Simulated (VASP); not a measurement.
**Si4O7 (a cell with a defect): single point with PBEsol**

Si4O7 (a cell with a defect):

```xyz
11
Lattice="5.0281 0.0000 0.0000 0.0000 5.0281 0.0000 0.0000 0.0000 7.0089" Properties=species:S:1:pos:R:3 pbc="T T T"
Si    1.4987    1.4987    0.0000
Si    1.0153    4.0127    1.7522
Si    3.5294    3.5294    3.5044
Si    4.0127    1.0153    5.2567
O     2.0014    3.7186    3.0024
O     3.8235    4.5154    4.7547
O     3.0267    1.3095    6.5069
O     3.7186    2.0014    4.0064
O     4.5154    3.8235    2.2542
O     1.1504    2.3429    1.6361
O     0.5126    1.2045    5.7587
```

This cell differs from its parent crystal: atoms taken out, atom 10 moved 0.375 of the way to it and +0.900 Å across, host rigid.

| Item | Value |
| --- | --- |
| Program | VASP 6.6.1 |
| Task | single point |
| Functional | PBEsol |
| Potentials or basis | VASP PAW PBE potentials, release 64 (Si, O) |
| Cutoff | 520 eV |
| k mesh | 4 × 4 × 4 |
| Occupations | gaussian, width 0.05 eV |
| Spin | no spin polarisation |
| Dipole correction | no |
| Further INCAR settings | ALGO = Normal; EDIFF = 1e-06; NBANDS = 40 |

* Pressure: -0.5 GPa
* Largest force: 8.377 eV/Å
* Band gap on the k mesh: 2.30 eV

Forces in eV/Å, atoms in the order of the input:
```
Si  -0.967 -1.804  4.999
Si   0.410  0.533 -1.193
Si  -0.486  0.338 -1.083
Si  -0.389 -0.241 -1.295
O    1.647  2.101  2.719
O    0.263  0.409  0.775
O   -0.584  0.804  0.580
O    0.091 -0.335  0.575
O   -1.592  1.324  0.817
O    1.055 -3.962 -7.305
O    0.552  0.834  0.411
```

Stress tensor (GPa, compression positive):
```
 3.60 -0.06  2.81
-0.06 -0.91  3.12
 2.81  3.12 -4.08
```

Levels at points of the mesh, in eV from the valence-band top:
| k point | band 27 | band 28 | band 29 | band 30 | band 31 | band 32 |
| --- | --- | --- | --- | --- | --- | --- |
| (0.00, 0.00, 0.00) | -2.21 | -1.19 | -0.84 | 2.49 | 3.66 | 5.05 |
| (0.50, 0.00, 0.00) | -2.18 | -1.30 | -0.67 | 2.86 | 3.66 | 4.33 |
| (0.00, 0.50, 0.00) | -2.17 | -1.14 | -0.05 | 2.30 | 3.80 | 4.94 |
| (0.50, 0.50, 0.00) | -2.22 | -1.20 | -0.09 | 2.48 | 4.19 | 5.05 |
| (0.00, 0.00, 0.50) | -2.19 | -1.21 | -0.67 | 2.43 | 3.44 | 4.81 |
| (0.50, 0.00, 0.50) | -2.12 | -1.31 | -0.75 | 2.85 | 3.75 | 4.73 |
| (0.00, 0.50, 0.50) | -2.15 | -1.05 | -0.19 | 2.31 | 3.90 | 4.89 |
| (0.50, 0.50, 0.50) | -2.46 | -1.22 | 0.00 | 2.54 | 4.01 | 5.14 |

It took 5.3 min on 1 thread of Oxide Virtual Turin-like Processor, on a shared host, peak memory 0.34 GiB.

Caveat: the cell differs from its parent crystal (atoms taken out, atom 10 moved 0.375 of the way to it and +0.900 Å across, host rigid); the PAW data sets were made with another functional, which shifts forces and pressure a little.
